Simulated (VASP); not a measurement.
**WSeS: single point with PBEsol+D3(BJ)**

The system is WSeS, a slab with vacuum.

```
S W Se
1.0
     3.15259    0.00000    0.00000
    -1.57630    2.73022    0.00000
     0.00000    0.00000   24.54000
S W Se
1 1 1
Direct
  0.66667 0.33333 0.56662
  0.33333 0.66667 0.62969
  0.66667 0.33333 0.69994
```

```
Program             : VASP 6.6.1
Task                : single point
Functional          : PBEsol
Dispersion          : D3(BJ)
Potentials or basis : VASP PAW PBE potentials, release 64 (S, W_sv, Se)
Cutoff              : 400 eV
k mesh              : 12 × 12 × 1
Occupations         : gaussian, width 0.04 eV
Spin                : no spin polarisation
```

```yaml
Largest_force: 0.089 eV/Å
Band_gap_on_the_k_mesh: 1.75 eV (least direct gap 2.08 eV)
Dispersion_energy_per_atom: -0.277 eV
```

Forces on the atoms (eV/Å):
```
S    0.000  0.000 -0.089
W    0.000  0.000  0.011
Se   0.000  0.000  0.079
```

Levels at points of the mesh, in eV from the valence-band top:
```tsv
k point	band 10	band 11	band 12	band 13	band 14	band 15	band 16	band 17
(0.00, 0.00, 0.00)	-2.51	-1.07	-1.07	-0.34	3.18	3.18	3.47	3.47
(0.50, 0.00, 0.00)	-3.19	-2.32	-0.99	-0.78	3.05	3.15	4.01	4.82
```

It took 2.1 min on 1 thread of Intel(R) Xeon(R) Processor (Emerald Rapids) (shared host), peak memory 0.32 GiB.

Caveat: the PAW data sets were made with another functional, which shifts forces and pressure a little; spin-orbit coupling is left out, which moves the levels of the heavy elements.
